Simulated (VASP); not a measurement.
Write the native input for VASP 6.6.1 that does the following.

```
Task                   : relaxation of cell and atoms
Functional             : PBE
Potentials or basis    : VASP PAW PBE potentials, release 64 (Cr_pv)
Cutoff                 : 600 eV
k mesh                 : 38 × 38 × 38
Occupations            : gaussian, width 0.1 eV
Spin                   : no spin polarisation
Target pressure        : 10 GPa
Dipole correction      : no
Further INCAR settings : ALGO = Fast; EDIFF = 1e-06; IBRION = 2; EDIFFG = -0.003; NSW = 80; ISIF = 3
```

The structure of Cr lies in POSCAR:

```
Cr
1.0
    2.8800000000      0.0000000000      0.0000000000
    0.0000000000      2.8800000000      0.0000000000
    0.0000000000      0.0000000000      2.8800000000
Cr
2
Direct
    0.0000000000      0.0000000000      0.0000000000
    0.5000000000      0.5000000000      0.5000000000
```

One way to write it, as run:

INCAR

```
PREC = Accurate ; ENCUT = 600
EDIFF = 1E-6 ; ISMEAR = 0
SIGMA = 0.1 ; LREAL = False
LASPH = True ; NELM = 60
ALGO = Fast ; ISIF = 3
LWAVE = False ; LCHARG = False
GGA = PE ; IBRION = 2
NSW = 80 ; EDIFFG = -0.003
PSTRESS = 100.0
```

KPOINTS

```
regular mesh
0
Gamma
  38 38 38
```

Potentials or basis: VASP PAW PBE potentials, release 64 (Cr_pv).

The run is started by

```sh
$ cat potpaw_PBE.64/Cr_pv/POTCAR > POTCAR
$ mpirun -np 1 vasp_std > vasp.out
```

It gave:

```json
{
  "Relaxed volume": "11.12 Å³/atom",
  "Relaxed cell": "a = 2.812 Å, b = 2.812 Å, c = 2.812 Å, α = 90.00°, β = 90.00°, γ = 90.00°",
  "Space group after relaxing (to 0.1 Å)": "Im-3m (No. 229)",
  "Energy change on relaxing (the run minimises the enthalpy)": "+0.6 meV/atom",
  "Ionic steps": "4",
  "Pressure after relaxing": "10.0 GPa",
  "Band gap on the k mesh": "zero (bands 12 and 13 overlap by 1.63 eV)"
}
```

Caveat: the cell is relaxed towards a set pressure, so the run minimises the enthalpy, not the energy; the run has no spin polarisation.

It took 33 min on 1 thread of Oxide Virtual Turin-like Processor, on a shared host, peak memory 0.67 GiB.
